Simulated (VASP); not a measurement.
**Re: relaxation of cell and atoms with PBE**

Crystal: Re.

```xyz
4
Lattice="2.7784 0.0000 0.0000 -1.3892 2.4061 0.0000 0.0000 0.0000 8.9501" Properties=species:S:1:pos:R:3 pbc="T T T"
Re    0.0000    0.0000    0.0000
Re    0.0000    1.6041    2.2375
Re    0.0000    0.0000    4.4750
Re    1.3892    0.8020    6.7126
```

- Program: VASP 6.6.1
- Task: relaxation of cell and atoms
- Functional: PBE
- Potentials or basis: VASP PAW PBE potentials, release 64 (Re)
- Cutoff: 600 eV
- k mesh: 18 × 18 × 6
- Occupations: fermi-dirac, width 0.15 eV
- Spin: no spin polarisation
- Target pressure: 5 GPa
- Dipole correction: no
- Further INCAR settings: ALGO = Fast; EDIFF = 1e-07; IBRION = 2; EDIFFG = -0.001; NSW = 80; ISIF = 3

```json
{
  "Relaxed volume": "14.75 Å³/atom",
  "Relaxed cell": "a = 2.765 Å, b = 2.765 Å, c = 8.907 Å, α = 90.00°, β = 90.00°, γ = 120.00°",
  "Space group after relaxing (to 0.1 Å)": "P6_3/mmc (No. 194)",
  "Energy change on relaxing (the run minimises the enthalpy)": "+2.5 meV/atom",
  "Ionic steps": "6",
  "Pressure after relaxing": "5.0 GPa"
}
```

The path:
```csv
step,energy change (eV),largest force (eV/Å),pressure (GPa),volume (Å³)
1,0.0000,0.0000,-0.36,59.83
2,0.3809,0.0000,31.50,55.61
3,0.0098,0.0000,4.91,59.01
4,0.0101,0.0000,5.02,58.99
5,0.0098,0.0000,4.94,59.00
6,0.0100,0.0000,5.00,58.99
```

Final structure:
```
Re
1.0
     2.76540    0.00000    0.00000
    -1.38270    2.39491    0.00000
     0.00000    0.00000    8.90738
Re
4
Direct
  0.00000 0.00000 0.00000
  0.33333 0.66667 0.25000
  0.00000 0.00000 0.50000
  0.66667 0.33333 0.75000
```

Levels at points of the mesh, in eV from the Fermi level:
| k point | band 11 | band 12 | band 13 | band 14 | band 15 | band 16 | band 17 | band 18 |
| --- | --- | --- | --- | --- | --- | --- | --- | --- |
| (0.00, 0.00, 0.00) | -1.62 | -1.26 | -1.26 | -1.14 | -1.14 | 0.52 | 0.60 | 0.60 |
| (0.50, 0.00, 0.00) | -0.83 | 0.28 | 0.28 | 1.11 | 2.09 | 3.86 | 3.91 | 4.11 |
| (0.00, 0.00, 0.50) | -1.49 | -1.49 | -1.49 | -1.49 | -1.11 | -1.11 | 1.14 | 1.14 |
| (0.50, 0.00, 0.50) | -0.69 | -0.69 | 0.26 | 0.26 | 2.68 | 2.68 | 3.91 | 3.93 |

Run time: 19 min on 1 thread of Intel(R) Xeon(R) 6975P-C (Granite Rapids) (shared host), peak memory 0.35 GiB.

Caveat: the cell is relaxed towards a set pressure, so the run minimises the enthalpy, not the energy; the bands computed are all filled at some k points, so no gap is given; spin-orbit coupling is left out, which moves the levels of the heavy elements.
